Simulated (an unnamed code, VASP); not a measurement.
## One calculation of Ti3Al, two programs

Contents of INCAR:

```
SYSTEM = Ti3Al
  PREC = Accurate
  ENCUT = 520
  EDIFF = 1E-6
  ISMEAR = 0
  SIGMA = 0.15
  LREAL = .FALSE.
  LASPH = .TRUE.
  NELM = 80
  ALGO = Fast
  ISIF = 2
  LWAVE = .FALSE.
  LCHARG = .TRUE.
  GGA = PS
  LELF = .TRUE.
  LVHAR = .TRUE.
  NBANDS = 28
```

File KPOINTS:

```
regular mesh
0
G
  18 18 6
  0 0 0
```

The input POSCAR:

```
Ti3Al
1.0
    3.0676383705      0.0000000000      0.0000000000
   -1.5338191852      2.6566527585      0.0000000000
    0.0000000000      0.0000000000      8.5755830647
Ti Al
3 1
Direct
    0.6666666667      0.3333333333      0.0000000000
    0.3333333333      0.6666666667      0.7511732072
    0.3333333333      0.6666666667      0.2488267928
    0.6666666667      0.3333333333      0.5000000000
```

Input for the unnamed code:

```yaml
crystal:
  lattice:
    - [3.0676383705, 0.0, 0.0]
    - [-1.5338191852, 2.6566527585, 0.0]
    - [0.0, 0.0, 8.5755830647]
  atoms:
    - { symbol: Ti, position: [0.6666666667, 0.3333333333, 0.0] }
    - { symbol: Ti, position: [0.3333333333, 0.6666666667, 0.7511732072] }
    - { symbol: Ti, position: [0.3333333333, 0.6666666667, 0.2488267928] }
    - { symbol: Al, position: [0.6666666667, 0.3333333333, 0.5] }
basis:
  ecutwfc: 520.0
kpoints:
  mp_grid: { grid: [18, 18, 6] }
hamiltonian:
  xc: pbesol
  pseudopotentials: { kind: paw, paw: { folder: soft_1 } }
scf:
  occupations: { method: gaussian, width: 0.15 }
output:
  forces: true
  stress: true
  eigenvalues: true
```

Alike in both runs: task single point; functional PBEsol; k mesh 18 × 18 × 6; occupations gaussian, width 0.15 eV; no spin polarisation.

|  | VASP | unnamed code |
| --- | --- | --- |
| version | VASP 6.6.1 | unnamed code |
| potentials or method | VASP PAW PBE potentials, release 64 (Ti_sv, Al) | scalar-relativistic, plane waves, PAW |
| plane-wave cutoff (eV) | 520 | 520 |
| valence electrons in the cell | 39 | 39 |

The unnamed code gave:

```
gap on the k mesh at the Fermi level (eV)                     : none
pressure (GPa)                                                : -4.1
traceless stress, the component that is largest in VASP (GPa) : 10.53
rms of the force components (eV/Å)                            : 0.036
```

Q: Estimate VASP's values.

A: gap on the k mesh at the Fermi level (eV): none; pressure (GPa): -4.2; traceless stress, the component that is largest in VASP (GPa): 10.52; rms of the force components (eV/Å): 0.041.

VASP's potentials were made for PBE, not for PBEsol, and the unnamed code warns of the same on its side. Atom by atom the forces differ by 0.005 eV/Å (rms over components). A gap of «none» marks a metal or a gap that the smearing closes.

Time and hardware:

|  | unnamed code | VASP |
| --- | --- | --- |
| wall time | 23 s | not given |
| run on | 2 threads | 1 core |
| processor | Arm Neoverse N1 | Intel Xeon Platinum 8375C (Ice Lake) |
| launch command | `dft run input.yaml --threads 2 --pin off --max-ram 4096MiB --backend cpu --events-out ev --progress --plain --runs-dir out` | `mpirun -np 1 vasp_std > vasp.out` |

Each run was timed once on a shared host, so it is rough. A run may also have computed things that aren't shown. The unnamed code was a development build.
